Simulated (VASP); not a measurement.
# MnO (Fm-3m) in VASP: further runs, part 2 of 2

VASP 6.6.1. Earlier steps stand in the parts before.

**4. Single point, PBEsol+U, collinear spin, ferromagnetic start**

The input, INCAR:

```
SYSTEM = MnO
ALGO = Normal ; EDIFF = 1E-7
ENCUT = 520 ; GGA = PS
ISIF = 2 ; ISMEAR = -1
ISPIN = 2 ; LASPH = .TRUE.
LCHARG = .TRUE. ; LDAU = .TRUE.
LDAUJ = 0 0 ; LDAUL = 2 -1
LDAUPRINT = 1 ; LDAUTYPE = 2
LDAUU = 4 0 ; LELF = .TRUE.
LMAXMIX = 4 ; LORBIT = 11
LREAL = .FALSE. ; LVHAR = .TRUE.
LWAVE = .FALSE. ; MAGMOM = 4 0
NBANDS = 20 ; NELM = 150
PREC = Accurate ; SIGMA = 0.05
```

The input, KPOINTS:

```
k-points
0
G
  10 10 10
  0 0 0
```

The input, POSCAR:

```
MnO
1.0
    0.0000000000      2.2239077028      2.2239077028
    2.2239077028      0.0000000000      2.2239077028
    2.2239077028      2.2239077028      0.0000000000
Mn O
1 1
Direct
    0.0000000000      0.0000000000      0.0000000000
    0.5000000000      0.5000000000      0.5000000000
```

On the command line:

```console
$ cat potpaw_PBE.64/Mn_pv/POTCAR potpaw_PBE.64/O/POTCAR > POTCAR
$ mpirun -np 1 vasp_std > vasp.out
```

Run time: 20 s. Hardware: 1 thread of Intel Xeon 6975P-C (Granite Rapids), shared host; peak memory 0.16 GiB.

The run converged. Its results:

| Quantity | Value |
| --- | --- |
| Free energy | -16.2257 eV |
| Pressure | 1.1 GPa |
| Net moment | 5.00 μB per cell |
| Site moments | Mn +4.62; O +0.15 μB |
| Valence electrons inside the program's atomic spheres | Mn 11.35; O 4.98 |

Levels at points of the mesh, in eV from the Fermi level:
Spin up:
```csv
k point,band 10,band 11,band 12,band 13,band 14,band 15
"(0.00, 0.00, 0.00)",-2.98,-2.98,-2.98,-0.06,14.21,15.97
"(0.50, 0.00, 0.00)",-2.73,-0.17,-0.17,3.83,8.22,12.17
"(0.50, 0.50, 0.00)",-3.31,-3.31,-3.19,5.33,8.36,10.05
```
Spin down:
```tsv
k point	band 3	band 4	band 5	band 6	band 7	band 8	band 9	band 10	band 11	band 12
(0.00, 0.00, 0.00)	-44.84	-19.05	-2.64	-2.64	-2.64	1.30	3.01	3.01	3.01	3.62
(0.50, 0.00, 0.00)	-44.85	-18.06	-6.66	-3.85	-3.85	4.11	4.43	4.43	4.96	5.78
(0.50, 0.50, 0.00)	-44.87	-18.03	-5.80	-3.65	-3.65	1.06	4.29	4.34	4.97	4.97
```

Eigenvalues of the final occupation matrices:
```csv
site,spin,trace,eigenvalues
site 1 d,1,4.77,0.94 0.94 0.94 0.98 0.98
site 1 d,2,0.20,0.02 0.02 0.02 0.07 0.07
```

Caveat: the PAW data sets were made with another functional, which shifts forces and pressure a little; a cell with one magnetic atom can't hold antiferromagnetic order, which such compounds often take.

**5. Single point, PBEsol+U, collinear spin, ferromagnetic start**

The input, INCAR:

```
SYSTEM = MnO
PREC = Accurate
ENCUT = 520
EDIFF = 1E-6
ISMEAR = -1
SIGMA = 0.05
LREAL = .False.
LASPH = .True.
NELM = 150
ALGO = Normal
ISIF = 2
LWAVE = .False.
LCHARG = .True.
ISPIN = 2
MAGMOM = 4 0
LORBIT = 11
LMAXMIX = 4
LDAU = .True.
LDAUTYPE = 2
LDAUL = 2 -1
LDAUU = 6 0
LDAUJ = 0 0
LDAUPRINT = 1
GGA = PS
LELF = .True.
LVHAR = .True.
NBANDS = 20
```

The input, KPOINTS:

```
Automatic mesh
0
Gamma
  10 10 10
  0 0 0
```

POSCAR is that of step 4.

On the command line:

```console
$ cat potpaw_PBE.64/Mn_pv/POTCAR potpaw_PBE.64/O/POTCAR > POTCAR
$ mpirun -np 1 vasp_std > vasp.out
```

Run time: 18 s. Hardware: 1 thread of Intel Xeon 6975P-C (Granite Rapids), shared host; peak memory 0.16 GiB.

It converged, with:

```yaml
Free_energy: -15.8437 eV
Pressure: 2.1 GPa
Band_gap_on_the_k_mesh: 0.50 eV, indirect (least direct gap 2.59 eV)
Net_moment: 5.00 μB per cell
Site_moments: Mn +4.67; O +0.11 μB
Valence_electrons_inside_the_program's_atomic_spheres: Mn 11.36; O 4.99
```

Levels at points of the mesh, in eV from the valence-band top:
Spin up:
```
           k point  band 10  band 11  band 12  band 13  band 14  band 15
(0.00, 0.00, 0.00)    -2.36    -2.36    -2.36     0.50    14.76    16.14
(0.50, 0.00, 0.00)    -2.83     0.00     0.00     4.38     8.77    12.71
(0.50, 0.50, 0.00)    -3.56    -3.47    -3.47     5.85     8.95    10.24
```
Spin down:
```
           k point  band 4  band 5  band 6  band 7  band 8  band 9  band 10  band 11
(0.00, 0.00, 0.00)  -18.50   -2.08   -2.08   -2.08    1.84    4.38     4.38     4.38
(0.50, 0.00, 0.00)  -17.50   -6.07   -3.16   -3.16    5.40    5.49     5.90     5.90
(0.50, 0.50, 0.00)  -17.45   -5.26   -3.09   -3.09    2.24    5.65     5.74     6.49
```

Eigenvalues of the final occupation matrices:
```
    site  spin  trace               eigenvalues
site 1 d     1   4.80  0.95 0.95 0.95 0.98 0.98
site 1 d     2   0.18  0.02 0.02 0.02 0.06 0.06
```

Caveat: the PAW data sets were made with another functional, which shifts forces and pressure a little; a cell with one magnetic atom can't hold antiferromagnetic order, which such compounds often take.

**6. Vibrations by perturbation theory, PBEsol, collinear spin, ferromagnetic start**

The input, INCAR:

```
ALGO = Normal
EDIFF = 1E-8
ENCUT = 520
GGA = PS
IBRION = 8
ISIF = 2
ISMEAR = -1
ISPIN = 2
LASPH = T
LCHARG = F
LMAXMIX = 4
LORBIT = 11
LREAL = F
LWAVE = F
MAGMOM = 4 0
NBANDS = 20
NELM = 150
NSW = 1
PREC = Accurate
SIGMA = 0.05
```

The input, KPOINTS:

```
k-points
0
Gamma
  7 7 7
```

POSCAR is that of step 5.

Potentials or basis: VASP PAW PBE potentials, release 64 (Mn_pv, O).

On the command line:

```console
$ cat potpaw_PBE.64/Mn_pv/POTCAR potpaw_PBE.64/O/POTCAR > POTCAR
$ mpirun -np 1 vasp_std > vasp.out
```

OUTCAR:

```text
EDIFF = 1E-8
   ENCUT = 520
   GGA = PS
   IBRION = 8
   ISIF = 2
   ISMEAR = -1
   ISPIN = 2
   LASPH = T
   LORBIT = 11
   LREAL = F
   NELM = 150
   NSW = 1
   PREC = Accurate

 ion  position               nearest neighbor table
   1  0.000  0.000  0.000-   2 2.22   2 2.22   2 2.22   2 2.22   2 2.22   2 2.22
   2  0.500  0.500  0.500-   1 2.22   1 2.22   1 2.22   1 2.22   1 2.22   1 2.22

  LATTYP: Found a face centered cubic cell.
 ALAT       =     4.4478154056

  Lattice vectors:

 A1 = (   0.0000000000,   2.2239077028,   2.2239077028)
 A2 = (   2.2239077028,   0.0000000000,   2.2239077028)
 A3 = (   2.2239077028,   2.2239077028,   0.0000000000)

Analysis of symmetry for initial positions (statically):
=====================================================================
 Subroutine PRICEL returns:
 Original cell was already a primitive cell.

 Routine SETGRP: Setting up the symmetry group for a
 face centered cubic supercell.

 Subroutine GETGRP returns: Found 48 space group operations
 (whereof 48 operations were pure point group operations)
 out of a pool of 48 trial point group operations.

The static configuration has the point symmetry O_h .

Analysis of symmetry for dynamics (positions and initial velocities):
=====================================================================
 Subroutine PRICEL returns:
 Original cell was already a primitive cell.

 Routine SETGRP: Setting up the symmetry group for a
 face centered cubic supercell.

 Subroutine GETGRP returns: Found 48 space group operations
 (whereof 48 operations were pure point group operations)
 out of a pool of 48 trial point group operations.

The dynamic configuration has the point symmetry O_h .

Analysis of structural, dynamic, and magnetic symmetry:
=====================================================================
 Subroutine PRICEL returns:
 Original cell was already a primitive cell.

 Routine SETGRP: Setting up the symmetry group for a
 face centered cubic supercell.

 Subroutine GETGRP returns: Found 48 space group operations
 (whereof 48 operations were pure point group operations)
 out of a pool of 48 trial point group operations.

The overall configuration has the point symmetry O_h .

 Subroutine INISYM returns: Found 48 space group operations
 (whereof 48 operations are pure point group operations),
 and found     1 'primitive' translations

----------------------------------------------------------------------------------------

                                     Primitive cell
[... 1065 lines left out ...]
     20      34.4893      0.00000

------------------------ aborting loop because EDIFF is reached ----------------------------------------

  FORCE on cell =-STRESS in cart. coord.  units (eV):
  Direction    XX          YY          ZZ          XY          YZ          ZX
  --------------------------------------------------------------------------------------
  -------------------------------------------------------------------------------------
  Total       -1.1486313     -1.1486313     -1.1486313      0.0000000     -0.0000000      0.0000000
  in kB      -83.6586691    -83.6586691    -83.6586691      0.0000000     -0.0000000      0.0000000
  external PRESSURE =     -83.6586691 kB  Pullay stress =       0.0000000 kB

 VOLUME and BASIS-vectors are now :
 -----------------------------------------------------------------------------
  energy-cutoff  :      520.00
  volume of cell :       22.00
      direct lattice vectors                 reciprocal lattice vectors
     0.000000000  2.223907703  2.223907703    -0.224829474  0.224829474  0.224829474
     2.223907703  0.000000000  2.223907703     0.224829474 -0.224829474  0.224829474
     2.223907703  2.223907703  0.000000000     0.224829474  0.224829474 -0.224829474

 POSITION                                       TOTAL-FORCE (eV/Angst)
 -----------------------------------------------------------------------------------
      0.00000      0.00000      0.00000         0.000000     -0.000000      0.000000
      2.22391      2.22391      2.22391        -0.000000      0.000000     -0.000000
 -----------------------------------------------------------------------------------
    total drift:                                0.000000     -0.000000     -0.000000

  FREE ENERGIE OF THE ION-ELECTRON SYSTEM (eV)
  ---------------------------------------------------
  free  energy   TOTEN  =       -17.2228441645 eV

  energy  without entropy=      -17.2142693777  energy(sigma->0) =      -17.21855677

[... ionic steps 2 to 3 ...]

--------------------------------------- Ionic step        4  -------------------------------------------

------------------------ aborting loop because EDIFF is reached ----------------------------------------

[... ionic steps 5 to 6 ...]

--------------------------------------- Ionic step        7  -------------------------------------------

 Free energy of the ion-electron system (eV)
  ---------------------------------------------------
  ---------------------------------------------------
  free energy    TOTEN  =        -0.35622977 eV

  energy without entropy =       -0.35622977

------------------------ aborting loop because EDIFF is reached ----------------------------------------

 INTERNAL STRAIN TENSOR  FOR ION    2  DIRECTION 1   (eV/Angst):
 -----------------------------------------------------------------------------
     0.00213  0.00000  0.00000
    -0.00000  0.00522 -0.00000
     0.00000 -0.00000  0.00522

 INTERNAL STRAIN TENSOR FOR ION    2 for displacements in x,y,z  (eV/Angst):
          X           Y           Z          XY          YZ          ZX
  --------------------------------------------------------------------------------
  x     0.00000     0.00000     0.00000     0.00000     0.00000     0.00000
  y     0.00000     0.00000     0.00000     0.00000     0.00000     0.00000
  z     0.00000     0.00000     0.00000     0.00000     0.00000     0.00000

 SECOND DERIVATIVES (NOT SYMMETRIZED)
 ------------------------------------
               1X          1Y          1Z          2X          2Y          2Z
  1X    -3.502391    0.000000    0.000000    3.502391    0.000000    0.000000
  1Y     0.000000   -3.502391    0.000000    0.000000    3.502391    0.000000
  1Z     0.000000    0.000000   -3.502391    0.000000    0.000000    3.502391
  2X     3.499403    0.000000    0.000000   -3.499403    0.000000    0.000000
  2Y     0.000000    3.499403    0.000000    0.000000   -3.499403    0.000000
  2Z     0.000000    0.000000    3.499403    0.000000    0.000000   -3.499403

 Eigenvectors and eigenvalues of the dynamical matrix
 ----------------------------------------------------

   1 f  =    8.308691 THz    52.205044 2PiTHz  277.148092 cm-1    34.361968 meV
             X         Y         Z           dx          dy          dz
      0.000000  0.000000  0.000000    -0.475077    0.000000    0.000000
      2.223908  2.223908  2.223908     0.879944    0.000000    0.000000
[... 21 lines left out ...]
   6 f/i=    0.001482 THz     0.009311 2PiTHz    0.049429 cm-1     0.006128 meV
             X         Y         Z           dx          dy          dz
      0.000000  0.000000  0.000000     0.000000   -0.370383   -0.798197
      2.223908  2.223908  2.223908     0.000000   -0.199968   -0.430942

--------------------------------------------------------------------------------------------------------

 ELASTIC MODULI CONTR FROM IONIC RELAXATION (kBar)
 Direction    XX          YY          ZZ          XY          YZ          ZX
 --------------------------------------------------------------------------------
 XX           0.0000      0.0000      0.0000      0.0000      0.0000      0.0000
 YY           0.0000      0.0000      0.0000      0.0000      0.0000      0.0000
 ZZ           0.0000      0.0000      0.0000      0.0000      0.0000      0.0000
 XY           0.0000      0.0000      0.0000      0.0000      0.0000      0.0000
 YZ           0.0000      0.0000      0.0000      0.0000      0.0000      0.0000
 ZX           0.0000      0.0000      0.0000      0.0000      0.0000      0.0000
 --------------------------------------------------------------------------------

 total charge

# of ion       s       p       d       tot
------------------------------------------
    1        0.205   6.179   4.974  11.358
    2        1.557   3.387   0.000   4.944
--------------------------------------------------
tot          1.762   9.565   4.974  16.302

 magnetization (x)

# of ion       s       p       d       tot
------------------------------------------
    1        0.033   0.026   4.210   4.269
    2        0.030   0.155   0.000   0.185
--------------------------------------------------
tot          0.063   0.181   4.210   4.454
```

stdout:

```text
POSCAR found type information on POSCAR MnO
 POSCAR found :  2 types and       2 ions
 scaLAPACK will be used
 -----------------------------------------------------------------------------
|                                                                             |
|                                                                             |
|     You enforced a specific xc type in the INCAR file but a different       |
|     I HOPE YOU KNOW WHAT YOU ARE DOING!                                     |
|                                                                             |
 -----------------------------------------------------------------------------

 LDA part: xc-table for (Slater+PW92), standard interpolation
 POSCAR, INCAR and KPOINTS ok, starting setup
 FFT: planning ... GRIDC
 FFT: planning ... GRID_SOFT
 FFT: planning ... GRID
 WAVECAR not read
 entering main loop
 Linear response reoptimize wavefunctions to high precision
 Linear response DOF=           2
 Linear response progress:
 first order change of Fermi-energy  -0.84062E-04
 force on displaced ion       1 direction 1 :  -3.502   0.000   0.000
 Linear response progress:
 first order change of Fermi-energy   0.10867E-02
 force on displaced ion       2 direction 1 :  -3.499   0.000   0.000
 Linear response finished
```

Wall time 60 s (1 thread of Intel Xeon 6975P-C (Granite Rapids), shared host); peak memory 0.21 GiB.

What came out:

```yaml
Net_moment: 4.69 μB per cell
Site_moments: Mn +4.27; O +0.18 μB
Valence_electrons_inside_the_program's_atomic_spheres: Mn 11.36; O 4.94
Highest_phonon_frequency_at_Γ_LO-TO_splitting_left_out: 277 cm⁻¹
```

Phonon frequencies in cm⁻¹ (negative: imaginary):
```csv
q point,frequencies
"(0.000, 0.000, 0.000)",0 0 0 277 277 277
```

Caveat: the cell wasn't relaxed at this level first, which shifts response properties; the PAW data sets were made with another functional, which shifts forces and pressure a little; a cell with one magnetic atom can't hold antiferromagnetic order, which such compounds often take.

**7. Summary**

| task | level | U | k mesh | k mesh for the DOS | occupations for the DOS | gap on the mesh (eV) | pressure (GPa) | moment (μB) |
| --- | --- | --- | --- | --- | --- | --- | --- | --- |
| density of states | PBEsol+U | Mn d U = 8.0 eV | 10 × 10 × 10 | 15 × 15 × 15 | tetrahedron | - | - | 5.00 |
| single point | PBEsol+U | Mn d U = 2.0 eV | 10 × 10 × 10 | - | - | none | -0.3 | 5.00 |
| single point | PBEsol+U | Mn d U = 4.0 eV | 10 × 10 × 10 | - | - | - | 1.1 | 5.00 |
| single point | PBEsol+U | Mn d U = 6.0 eV | 10 × 10 × 10 | - | - | 0.50 | 2.1 | 5.00 |
| vibrations by perturbation theory | PBEsol | - | 7 × 7 × 7 | - | - | - | - | 4.69 |

Alike in all rows: potentials or basis VASP PAW PBE potentials, release 64 (Mn_pv, O); spin collinear, ferromagnetic start; cell as given; cutoff (eV) 520; smearing fermi-dirac 0.05 eV.

Caveats: the PAW data sets were made with another functional, which shifts forces and pressure a little; a cell with one magnetic atom can't hold antiferromagnetic order, which such compounds often take; the cell wasn't relaxed at this level first, which shifts response properties (some runs).

Total energies depend on the potentials used, so only differences within one code and one set of settings carry meaning.
